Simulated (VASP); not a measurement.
Crystal: MnHg.

```xyz
2
Lattice="3.2645 0.0000 0.0000 0.0000 3.2645 0.0000 0.0000 0.0000 3.2894" Properties=species:S:1:pos:R:3 pbc="T T T"
Hg    0.0000    0.0000    0.0000
Mn    1.6323    1.6323    1.6447
```

Base run:

- Program: VASP 6.6.1
- Functional: r2SCAN
- Potentials or basis: VASP PAW PBE potentials, release 64 (Hg, Mn_pv)
- Cutoff: 550 eV
- k mesh: 6 × 6 × 6
- Occupations: fermi-dirac, width 0.0565 eV
- Spin: no spin polarisation

Its results: band gap on the k mesh zero (an odd number of electrons rules out a gap without spin polarisation); pressure -15.3 GPa.

Q: The run is repeated on the same cell with these changes: functional from r2SCAN to revPBE; cutoff from 550 eV to 500 eV. What comes out?

A: Band gap on the k mesh zero (an odd number of electrons rules out a gap without spin polarisation); pressure -9.3 GPa.

Caveats: the cell stands under tension; the PAW data sets were made with another functional, which shifts forces and pressure a little; spin-orbit coupling is left out, which moves the levels of the heavy elements; the run has no spin polarisation.

Wall time of the runs with 2 atoms in the input: revPBE single point, 26 s; r2SCAN single point, 2.3 min. They ran on one MPI rank of Intel Xeon 8481C. Launch command: `mpirun -np 1 vasp_std > vasp.out`. The times give a sense of scale, and aren't a controlled comparison. The hosts were shared with other jobs, which can slow a run.
